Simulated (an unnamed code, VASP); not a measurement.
## Two plane-wave programs on SiGe

The input INCAR:

```
PREC     = Accurate       # precision mode
ENCUT    = 410            # plane-wave cutoff, eV
EDIFF    = 1E-6           # SCF threshold, eV
ISMEAR   = 0              # smearing method
SIGMA    = 0.1            # smearing width, eV
LREAL    = F              # projectors in reciprocal space
LASPH    = T              # aspherical terms in the spheres
NELM     = 120            # most SCF steps
ALGO     = Normal         # electronic algorithm
ISIF     = 2              # what is computed and relaxed
LWAVE    = F              # write WAVECAR
LCHARG   = F              # write CHGCAR
LDIPOL   = T            
IDIPOL   = 3            
DIPOL    = 0.5 0.5 0.380
GGA      = PE             # functional
IVDW     = 12             # dispersion correction
NBANDS   = 26             # bands
GGA_COMPAT= F            
NELMDL   = -8
```

KPOINTS

```
Automatic mesh
0
Gamma
  9 9 1
```

POSCAR

```
SiGe
1.0
    3.9206516688      0.0000000000      0.0000000000
   -1.9603258344      3.3953839446      0.0000000000
    0.0000000000      0.0000000000     18.6760188852
Si Ge
2 2
Direct
    0.3333333333      0.6666666667      0.2724354411
    0.0000000000      1.5000000000      0.5180985811
    0.6666666667      0.3333333333      0.2409507094
    0.3333333333      1.1666666667      0.4866138495
```

Input for the unnamed code:

```yaml
crystal:
  lattice:
    - [3.9206516688, 0.0, 0.0]
    - [-1.9603258344, 3.3953839446, 0.0]
    - [0.0, 0.0, 18.6760188852]
  atoms:
    - { symbol: Si, position: [0.3333333333, 0.6666666667, 0.2724354411] }
    - { symbol: Ge, position: [0.6666666667, 0.3333333333, 0.2409507094] }
    - { symbol: Si, position: [0.0, 1.5, 0.5180985811] }
    - { symbol: Ge, position: [0.3333333333, 1.1666666667, 0.4866138495] }
basis:
  ecutwfc: 420
kpoints:
  mp_grid: { grid: [9, 9, 1] }
hamiltonian:
  xc: pbe
  pseudopotentials: { kind: paw, paw: { folder: soft_1 } }
  dispersion: d3bj
scf:
  occupations: { method: gaussian, width: 0.1 }
output:
  forces: true
  eigenvalues: true
efield:
  axis: 3
  dipole_correction: true
  ramp_width: 0.04
```

Alike in both runs: task single point; functional PBE; dispersion D3(BJ); k mesh 9 × 9 × 1; occupations gaussian, width 0.1 eV; no spin polarisation.

|  | VASP | unnamed code |
| --- | --- | --- |
| version | VASP 6.6.1 | unnamed code |
| potentials or method | VASP PAW PBE potentials, release 64 (Si, Ge_d) | scalar-relativistic, plane waves, PAW |
| plane-wave cutoff (eV) | 410 | 420 |
| valence electrons in the cell | 36 | 36 |

The unnamed code gave:

* gap on the k mesh at the Fermi level (eV): 0.46
* least direct gap on the mesh (eV): 0.46
* rms of the force components (eV/Å): 0.052

**Question.** What did VASP give for the same quantities?

**Answer.** gap on the k mesh at the Fermi level (eV): 0.46; least direct gap on the mesh (eV): 0.46; rms of the force components (eV/Å): 0.050.

How long it took:

- unnamed code: 16 s of wall time on 1 thread of an Arm Neoverse V1, started by `dft run input.yaml --threads 1 --pin off --max-ram 3072MiB --backend cpu --events-out ev --progress --plain --runs-dir out`.

Each time is that of a single run on a shared host, so it is rough. A time includes anything else that the run computed. The unnamed code was a development build. These times show the scale of the cost.
